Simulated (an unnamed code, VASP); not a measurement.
## Cd in VASP and in the unnamed code

```
CELL_PARAMETERS angstrom
2.90440 0.00000 0.00000
-1.45220 2.51528 0.00000
0.00000 0.00000 5.47721
ATOMIC_POSITIONS crystal
Cd 0.33333 0.66667 0.25000
Cd 0.66667 0.33333 0.75000
```

Change from the starting cell: strain -0.025 along x and y, -0.025 along z, atoms carried along.

Alike in both runs: task single point; functional PBE; k mesh 18 × 18 × 8; occupations gaussian, width 0.15 eV; no spin polarisation.

```csv
,VASP,unnamed code
version,VASP 6.6.1,unnamed code
potentials or method,"VASP PAW PBE potentials, release 64 (Cd)","scalar-relativistic, plane waves, PAW"
plane-wave cutoff (eV),500,420
valence electrons in the cell,24,40
```

|  | VASP | unnamed code | unnamed code less VASP |
| --- | --- | --- | --- |
| gap on the k mesh at the Fermi level (eV) | none | none | - |
| pressure (GPa) | 9.2 | 8.7 | -0.50 |
| traceless stress, the component that is largest in VASP (GPa) | -1.89 | -1.70 | +0.192 |

A gap of «none» marks a metal or a gap that the smearing closes. The functional is the same, so the differences come from potentials, cutoffs and numerics. VASP's potentials hold 24 valence electrons a cell and the unnamed code's 40, so a difference there can come from the potentials and not from the codes.

How long it took:

|  | VASP | unnamed code |
| --- | --- | --- |
| wall time | not given | 5.9 s |
| run on | 1 core | 1 thread |
| processor | Intel Xeon Platinum 8488C (Sapphire Rapids) | Arm Neoverse V2 |
| launch command | `mpirun -np 1 vasp_std > vasp.out` | `dft run input.yaml --threads 1 --pin off --max-ram 2560MiB --backend cpu --events-out ev --progress --plain --runs-dir out` |

Each time is that of a single run on a host shared with other jobs, which can slow it. A time includes anything else that the run computed. The unnamed code was a development build.
